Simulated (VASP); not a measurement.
A run of VASP 6.6.1 is set up as follows.

Contents of INCAR:

```
ALGO = Normal ; EDIFF = 1E-7
EDIFFG = -0.005 ; ENCUT = 600
GGA = CA ; GGA_COMPAT = F
IBRION = 2 ; ISIF = 3
ISMEAR = -1 ; LASPH = T
LCHARG = F ; LREAL = F
LWAVE = F ; NELM = 120
NELMIN = 4 ; NSW = 60
PREC = Accurate ; SIGMA = 0.05
```

KPOINTS

```
k-points
0
Gamma
  18 18 18
```

Contents of POSCAR:

```
Os
1.0
    0.0000000000      1.8992148187      1.8992148187
    1.8992148187      0.0000000000      1.8992148187
    1.8992148187      1.8992148187      0.0000000000
Os
1
Direct
    0.0000000000      0.0000000000      0.0000000000
```

Potentials or basis: VASP PAW LDA potentials, release 64 (Os).

Command:

```console
$ cat potpaw_LDA.64/Os/POTCAR > POTCAR
$ mpirun -np 1 vasp_std > vasp.out
```

Task: Predict the relaxed cell.

Result: a = 2.691 Å, b = 2.691 Å, c = 2.691 Å, α = 60.00°, β = 60.00°, γ = 60.00°.

Task: What does it give for the relaxed volume?

Result: 13.78 Å³/atom.

Final structure:
```
CELL_PARAMETERS angstrom
0.00000 1.90300 1.90300
1.90300 0.00000 1.90300
1.90300 1.90300 0.00000
ATOMIC_POSITIONS crystal
Os 0.00000 0.00000 0.00000
```

Cost: the LDA cell relaxation behind this took 34 s (wall time) on one MPI rank of Intel Xeon 8481C. The host was shared with other jobs.
